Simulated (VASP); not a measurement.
Set up this calculation in VASP 6.6.1, as the native input.

* Task: single point
* Functional: PBE
* Potentials or basis: VASP PAW PBE potentials, release 64 (S)
* Cutoff: 520 eV
* k mesh: 4 × 4 × 4
* Occupations: fermi-dirac, width 0.026 eV
* Spin: no spin polarisation
* Dipole correction: no
* Further INCAR settings: ALGO = Normal; EDIFF = 1e-06; NBANDS = 27

The structure of S lies in POSCAR:

```
S
1.0
    5.3612126934      3.0952975917      1.3949463270
   -5.3612126934      3.0952975917      1.3949463270
    0.0000000000     -6.1905951835      1.3949463269
S
6
Direct
    0.2567977922      0.1481315196      0.9054967345
    0.9048813709      0.2570012739      0.1524783198
    0.1673394821      0.9284965623      0.2674343290
    0.7478082101      0.8502906206      0.0912048754
    0.0766442048      0.7372175121      0.8424435870
    0.8465290469      0.0788624320      0.7409421679
```

These files were run (other wordings do the same):

INCAR

```
SYSTEM = S
PREC     = Accurate       ! precision mode
ENCUT    = 520            ! plane-wave cutoff, eV
EDIFF    = 1E-6           ! SCF threshold, eV
ISMEAR   = -1             ! smearing method
SIGMA    = 0.026          ! smearing width, eV
LREAL    = .False.        ! projectors in reciprocal space
LASPH    = .True.         ! aspherical terms in the spheres
NELM     = 100            ! most SCF steps
ALGO     = Normal         ! electronic algorithm
ISIF     = 2              ! what is computed and relaxed
LWAVE    = .False.        ! write WAVECAR
LCHARG   = .False.        ! write CHGCAR
GGA      = PE             ! functional
NBANDS   = 27             ! bands
```

KPOINTS

```
regular mesh
0
Gamma
  4 4 4
  0 0 0
```

Potentials or basis: VASP PAW PBE potentials, release 64 (S).

Command:

```console
$ cat potpaw_PBE.64/S/POTCAR > POTCAR
$ mpirun -np 1 vasp_std > vasp.out
```

Results of the run:

| Item | Value |
| --- | --- |
| Pressure | -0.3 GPa |
| Largest force | 0.880 eV/Å |
| Band gap on the k mesh | 1.79 eV (least direct gap 1.84 eV) |

Caveat: the atoms stand as in a frame of molecular dynamics; this functional lacks dispersion, which holds the molecules together, so the pressure and a relaxed volume are unreliable.

Run time: 74 s on 1 thread of Intel(R) Xeon(R) 6975P-C (Granite Rapids) (shared host), peak memory 0.34 GiB.
